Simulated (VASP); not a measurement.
# NbRh (P4/mmm) in VASP: single point with LDA

Aim: the single point of NbRh with LDA.

All numbers are computed with VASP 6.6.1; they aren't measurements. Logs are shortened: lines on timing, memory, paths and dates and some standing lists are left out, and cuts for length are marked.

## (1) The cell of the first run

Symmetry: P4/mmm, No. 123, tetragonal system. Conventional cell: a = 2.842 Å, b = 2.842 Å, c = 3.809 Å, α = 90.00°, β = 90.00°, γ = 90.00°. Nb (site symmetry 4/mmm) has 8 Rh at 2.77 Å and 4 Nb at 2.84 Å within 3.6 Å. Rh (site symmetry 4/mmm) has 8 Nb at 2.77 Å and 4 Rh at 2.84 Å within 3.6 Å.

## (2) Single point, LDA

Input file INCAR:

```
ALGO = Normal
EDIFF = 1E-6
ENCUT = 500
GGA_COMPAT = F
ISIF = 2
ISMEAR = 0
LASPH = T
LCHARG = F
LREAL = F
LWAVE = F
NBANDS = 21
NELM = 120
PREC = Accurate
SIGMA = 0.1
```

Input file KPOINTS:

```
k-points
0
Gamma
  6 6 6
```

Input file POSCAR:

```
NbRh
1.0
    2.8420000000      0.0000000000      0.0000000000
    0.0000000000      2.8420000000      0.0000000000
    0.0000000000      0.0000000000      3.8090000000
Nb Rh
1 1
Direct
    0.0000000000      0.0000000000      0.0000000000
    0.5000000000      0.5000000000      0.5000000000
```

Potentials or basis: VASP PAW LDA potentials, release 64 (Nb_sv, Rh_pv).

The run is started by

```
cat potpaw_LDA.64/Nb_sv/POTCAR potpaw_LDA.64/Rh_pv/POTCAR > POTCAR
mpirun -np 1 vasp_std > vasp.out
```

OUTCAR:

```text
EDIFF = 1E-6
   ENCUT = 500
   ISIF = 2
   ISMEAR = 0
   LASPH = T
   LREAL = F
   NELM = 120
   PREC = Accurate

 ion  position               nearest neighbor table
   1  0.000  0.000  0.000-   2 2.77   2 2.77   2 2.77   2 2.77   2 2.77   2 2.77   2 2.77   2 2.77

   2  0.500  0.500  0.500-   1 2.77   1 2.77   1 2.77   1 2.77   1 2.77   1 2.77   1 2.77   1 2.77

  LATTYP: Found a simple tetragonal cell.
 ALAT       =     2.8420000000
 C/A-ratio  =     1.3402533427

  Lattice vectors:

 A1 = (   2.8420000000,   0.0000000000,   0.0000000000)
 A2 = (   0.0000000000,   2.8420000000,   0.0000000000)
 A3 = (   0.0000000000,   0.0000000000,   3.8090000000)

Analysis of symmetry for initial positions (statically):
=====================================================================
 Subroutine PRICEL returns:
 Original cell was already a primitive cell.

 Routine SETGRP: Setting up the symmetry group for a
 simple tetragonal supercell.

 Subroutine GETGRP returns: Found 16 space group operations
 (whereof 16 operations were pure point group operations)
 out of a pool of 16 trial point group operations.

The static configuration has the point symmetry D_4h.

Analysis of symmetry for dynamics (positions and initial velocities):
=====================================================================
 Subroutine PRICEL returns:
 Original cell was already a primitive cell.

 Routine SETGRP: Setting up the symmetry group for a
 simple tetragonal supercell.

 Subroutine GETGRP returns: Found 16 space group operations
 (whereof 16 operations were pure point group operations)
 out of a pool of 16 trial point group operations.

The dynamic configuration has the point symmetry D_4h.

 Subroutine INISYM returns: Found 16 space group operations
 (whereof 16 operations are pure point group operations),
 and found     1 'primitive' translations

----------------------------------------------------------------------------------------

                                     Primitive cell

  volume of cell :      30.7652

  direct lattice vectors                    reciprocal lattice vectors
     2.842000000  0.000000000  0.000000000     0.351864884  0.000000000  0.000000000
     0.000000000  2.842000000  0.000000000     0.000000000  0.351864884  0.000000000
[... 79 lines left out ...]
   ISPIN  =      1    spin polarized calculation?
   LNONCOLLINEAR =      F non collinear calculations
   LSORBIT =      F    spin-orbit coupling
   LASPH  =      T    aspherical Exc in radial PAW
   ENCUT  =  500.0 eV  36.75 Ry    6.06 a.u.   5.18  5.18  6.94*2*pi/ulx,y,z
   NELM   =    120;   NELMIN=  2; NELMDL= -5     # of ELM steps
   EDIFF  = 0.1E-05   stopping-criterion for ELM
   LREAL  =      F    real-space projection
   EDIFFG = 0.1E-04   stopping-criterion for IOM
   NSW    =      0    number of steps for IOM
   IBRION =     -1    ionic relax: 0-MD 1-quasi-New 2-CG
   NFREE  =      0    steps in history (QN), initial steepest desc. (CG)
   ISIF   =      2    stress and relaxation
   ISYM   =      2    0-nonsym 1-usesym 2-fastsym
   POTIM  = 0.5000    time-step for ionic-motion
   TEBEG  =    0.0;   TEEND  =   0.0 temperature during run
   PSTRESS=    0.0 pullay stress
   NELECT =      28.0000    total number of electrons
   NUPDOWN=      -1.0000    fix difference up-down
   EMIN   =  10.00;   EMAX   =-10.00  energy-range for DOS
   EFERMI =   0.00;   METHOD = LEGACY
   ISMEAR =     0;   SIGMA  =   0.10  broadening in eV -4-tet -1-fermi 0-gaus
   EFERMI_NEDOS =   21; number of points for ismear=-14 and -15
   IALGO  =     38    algorithm
   IMIX   =      4    mixing-type and parameters
     AMIX     =   0.40;   BMIX     =  1.00
     AMIX_MAG =   1.60;   BMIX_MAG =  1.00
  volume/ion in A,a.u.               =      15.38       103.81
  Fermi-wavevector in a.u.,A,eV,Ry     =   1.586504  2.998058 34.245789  2.516995
  Thomas-Fermi vector in A             =   2.685805
   LORBIT       =      0    0 simple, 1 ext, 2 COOP (PROOUT), +10 PAW based schemes
   GGA     = CA    functional components
   LHFCALC =     F    Hartree Fock is set to
   AEXX    =    0.0000 exact exchange contribution
   IVDW    =     0    specifies the selected vdW correction
   LEPSILON=     F    determine dielectric tensor
   LRPA    =     F    only Hartree local field effects (RPA)
 non-spin polarized calculation
 Gauss-broadening in eV      SIGMA  =   0.10
  energy-cutoff  :      500.00
  volume of cell :       30.77
 maximum number of plane-waves:       804
 NGX is ok and might be reduce to    24

 number of electron      27.9999998 magnetization

 Free energy of the ion-electron system (eV)
  ---------------------------------------------------
  ext. energy  EPLUGINS =         0.00000000
  ---------------------------------------------------
  free energy    TOTEN  =       -20.78995107 eV

  energy without entropy =      -20.78475711  energy(sigma->0) =      -20.78735409

 E-fermi :  12.0729     XC(G=0): -13.6121

 val. band max:       12.0723646484   @ k =   0.3333   0.1667   0.0000
 cond. band min:      12.1590112582   @ k =   0.5000   0.1667   0.1667
 fundamental gap:      0.0866466099
 Fermi energy:        12.0728743135

 k-point     1 :       0.0000    0.0000    0.0000
  band No.  band energies     occupation
      1     -42.6354      2.00000
      2     -34.3352      2.00000
      3     -34.1478      2.00000
      4     -34.1478      2.00000
      5     -18.8983      2.00000
      6     -18.3117      2.00000
[... 565 lines left out ...]
     20      22.3838      0.00000
     21      23.2976      0.00000

 [... further k-points ...]

------------------------ aborting loop because EDIFF is reached ----------------------------------------

  FORCE on cell =-STRESS in cart. coord.  units (eV):
  Direction    XX          YY          ZZ          XY          YZ          ZX
  --------------------------------------------------------------------------------------
  -------------------------------------------------------------------------------------
  Total       -1.3102838     -1.3102838     -0.4467538      0.0000000      0.0000000      0.0000000
  in kB      -68.2365160    -68.2365160    -23.2658936      0.0000000      0.0000000      0.0000000
  external PRESSURE =     -53.2463086 kB  Pullay stress =       0.0000000 kB

 VOLUME and BASIS-vectors are now :
 -----------------------------------------------------------------------------
  energy-cutoff  :      500.00
  volume of cell :       30.77
      direct lattice vectors                 reciprocal lattice vectors
     2.842000000  0.000000000  0.000000000     0.351864884  0.000000000  0.000000000
     0.000000000  2.842000000  0.000000000     0.000000000  0.351864884  0.000000000
     0.000000000  0.000000000  3.809000000     0.000000000  0.000000000  0.262536099

 POSITION                                       TOTAL-FORCE (eV/Angst)
 -----------------------------------------------------------------------------------
      0.00000      0.00000      0.00000         0.000000      0.000000      0.000000
      1.42100      1.42100      1.90450         0.000000      0.000000      0.000000
 -----------------------------------------------------------------------------------
    total drift:                                0.000000      0.000000     -0.000000

  FREE ENERGIE OF THE ION-ELECTRON SYSTEM (eV)
  ---------------------------------------------------
  free  energy   TOTEN  =       -20.7899510745 eV

  energy  without entropy=      -20.7847571141  energy(sigma->0) =      -20.78735409
```

OSZICAR:

```text
N       E                     dE             d eps       ncg     rms          rms(c)
DAV:   1     0.317834586916E+03    0.31783E+03   -0.16363E+04  1680   0.144E+03
DAV:   2    -0.102242148927E+02   -0.32806E+03   -0.31996E+03  1894   0.529E+02
DAV:   3    -0.213784328127E+02   -0.11154E+02   -0.10772E+02  2510   0.936E+01
DAV:   4    -0.218923338457E+02   -0.51390E+00   -0.51053E+00  2492   0.152E+01
DAV:   5    -0.219077349394E+02   -0.15401E-01   -0.15395E-01  2499   0.245E+00    0.112E+01
DAV:   6    -0.209147991759E+02    0.99294E+00   -0.21005E+00  2493   0.141E+01    0.332E+00
DAV:   7    -0.208402767724E+02    0.74522E-01   -0.71921E-01  2647   0.649E+00    0.225E+00
DAV:   8    -0.207904703490E+02    0.49806E-01   -0.25378E-01  2055   0.369E+00    0.940E-01
DAV:   9    -0.207899753803E+02    0.49497E-03   -0.16734E-02  1950   0.132E+00    0.638E-02
DAV:  10    -0.207899301477E+02    0.45233E-04   -0.10318E-03  2458   0.306E-01    0.372E-02
DAV:  11    -0.207899523619E+02   -0.22214E-04   -0.65816E-05  2476   0.737E-02    0.103E-02
DAV:  12    -0.207899512910E+02    0.10709E-05   -0.42224E-06  2287   0.186E-02    0.576E-03
DAV:  13    -0.207899510745E+02    0.21650E-06   -0.82216E-07  1248   0.124E-02
   1 F= -.20789951E+02 E0= -.20787354E+02  d E =-.519396E-02
```

stdout:

```text
POSCAR found type information on POSCAR NbRh
 POSCAR found :  2 types and       2 ions
 scaLAPACK will be used
 LDA part: xc-table for (Slater(with rela. corr.)+CA(PZ))
 , standard interpolation
 POSCAR, INCAR and KPOINTS ok, starting setup
 FFT: planning ... GRIDC
 FFT: planning ... GRID_SOFT
 FFT: planning ... GRID
 WAVECAR not read
 entering main loop
```

Wall time 15 s (1 thread of Intel Xeon 8481C, shared host); peak memory 0.15 GiB.

What came out:

- Free energy: -20.7900 eV
- Pressure: -5.3 GPa
- Band gap on the k mesh: zero (bands 14 and 15 overlap by 4.70 eV)

Stress tensor (GPa, compression positive):
```
-6.82  0.00  0.00
 0.00 -6.82  0.00
 0.00  0.00 -2.33
```

Levels at points of the mesh, in eV from the Fermi level:
```csv
k point,band 12,band 13,band 14,band 15,band 16,band 17
"(0.00, 0.00, 0.00)",-2.44,-1.07,-0.87,1.03,4.01,4.01
"(0.50, 0.00, 0.00)",-1.99,-1.75,-1.62,-1.47,1.10,2.42
"(0.50, 0.50, 0.00)",0.36,1.24,3.24,3.24,3.56,3.56
"(0.00, 0.00, 0.50)",-1.70,-1.70,-1.63,-0.70,1.10,1.75
"(0.50, 0.00, 0.50)",-2.56,-0.57,0.84,0.93,1.54,3.06
"(0.50, 0.50, 0.50)",-2.09,-2.09,-1.47,0.36,2.53,5.94
```

Caveat: the k points lie up to 0.37 Å⁻¹ apart, too coarse for converged energies and pressures of a metal.

The gap in the log of VASP goes by the Fermi energy; the results here count the filled bands.